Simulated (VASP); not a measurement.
Here is a VASP 6.6.1 calculation.

The input INCAR:

```
SYSTEM = Ac2SeO2
PREC = Accurate ; ENCUT = 520
EDIFF = 1E-7 ; ISMEAR = 0
SIGMA = 0.05 ; LREAL = .False.
LASPH = .True. ; NELM = 100
ALGO = Normal ; ISIF = 2
LWAVE = .False. ; LCHARG = .False.
GGA = PS ; NBANDS = 28
```

KPOINTS

```
regular mesh
0
Gamma
  6 6 4
  0 0 0
```

Contents of POSCAR:

```
Ac2SeO2
1.0
    4.2521785918      0.0000000000      0.0000000000
   -2.1260892959      3.6824946819      0.0000000000
    0.0000000000      0.0000000000      7.4320025219
Ac O Se
2 2 1
Direct
    0.3333333333      0.6666666667      0.2867731192
    0.6666666667      0.3333333333      0.7132268808
    0.3333333333      0.6666666667      0.6233994033
    0.6666666667      0.3333333333      0.3766005967
    0.0000000000      0.0000000000      0.0000000000
```

Potentials or basis: VASP PAW PBE potentials, release 64 (Ac, O, Se).

Launch:

```bash
$ cat potpaw_PBE.64/Ac/POTCAR potpaw_PBE.64/O/POTCAR potpaw_PBE.64/Se/POTCAR > POTCAR
$ mpirun -np 1 vasp_std > vasp.out
```

Q: Predict the band gap on the k mesh.

A: 2.21 eV (least direct gap 2.32 eV).

Q: Estimate the largest force.

A: 0.148 eV/Å.

Q: Predict the pressure.

A: -3.4 GPa.

Stress tensor (GPa, compression positive):
```
-3.36  0.00  0.00
 0.00 -3.36  0.00
 0.00  0.00 -3.43
```

Caveat: the cell stands under tension; the PAW data sets were made with another functional, which shifts forces and pressure a little; spin-orbit coupling is left out, which moves the levels of the heavy elements. A k mesh can miss the band edges.

The PBEsol single point behind this (5 atoms in its input) needed 85 s on one MPI rank of Intel Xeon Platinum 8124M (Skylake/Cascade Lake). The host was shared with other jobs, which can slow a run.
